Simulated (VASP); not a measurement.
Write the native input for VASP 6.6.1 that does the following.

| Quantity | Value |
| --- | --- |
| Task | single point |
| Functional | PBE |
| Dispersion | D3(BJ) |
| Potentials or basis | VASP PAW PBE potentials, release 64 (Si, N_h) |
| Cutoff | 1000 eV |
| k mesh | 9 × 9 × 1 |
| Occupations | gaussian, width 0.05 eV |
| Spin | no spin polarisation |
| Dipole correction | yes |
| Further INCAR settings | ALGO = Normal; EDIFF = 1e-06; NBANDS = 32; NELMDL = -8 |

The structure of Si4N lies in POSCAR:

```
Si4N
1.0
    3.8155170209      0.0000000000      0.0000000000
   -1.9077585104      3.3043346686      0.0000000000
    0.0000000000      0.0000000000     28.9874813843
Si N
8 2
Direct
    0.6666666667      0.3333333333      0.1379906018
    0.3333333333      0.6666666667      0.1654736894
    0.3333333333      0.6666666667      0.2468813277
    0.6666666667      0.3333333333      0.2743644153
    0.6666666667      0.3333333333      0.3556303104
    0.3333333333      0.6666666667      0.3827070033
    0.3333333333      0.6666666667      0.4657581680
    0.6666666667      0.3333333333      0.4894347735
    1.0000000000      1.0000000000      0.6170760801
    1.0000000000      1.0000000000      0.6550234956
```

One way to write it, as run:

INCAR

```
SYSTEM = Si4N
  PREC = Accurate
  ENCUT = 1000
  EDIFF = 1E-6
  ISMEAR = 0
  SIGMA = 0.05
  LREAL = .False.
  LASPH = .True.
  NELM = 120
  ALGO = Normal
  ISIF = 2
  LWAVE = .False.
  LCHARG = .False.
  LDIPOL = .True.
  IDIPOL = 3
  DIPOL = 0.5 0.5 0.379
  GGA = PE
  IVDW = 12
  NBANDS = 32
  GGA_COMPAT = .False.
  NELMDL = -8
```

KPOINTS

```
Automatic mesh
0
Gamma
  9 9 1
  0 0 0
```

Potentials or basis: VASP PAW PBE potentials, release 64 (Si, N_h).

Run with:

```console
$ cat potpaw_PBE.64/Si/POTCAR potpaw_PBE.64/N_h/POTCAR > POTCAR
$ mpirun -np 1 vasp_std > vasp.out
```

Results of the run:

```json
{"Largest force": "0.649 eV/Å", "Band gap on the k mesh": "zero (bands 21 and 22 overlap by 0.31 eV)", "Dispersion energy per atom": "-0.240 eV"}
```

It used 880 s of CPU time on 1 thread of Intel(R) Xeon(R) Platinum 8488C (Sapphire Rapids), on a shared host.
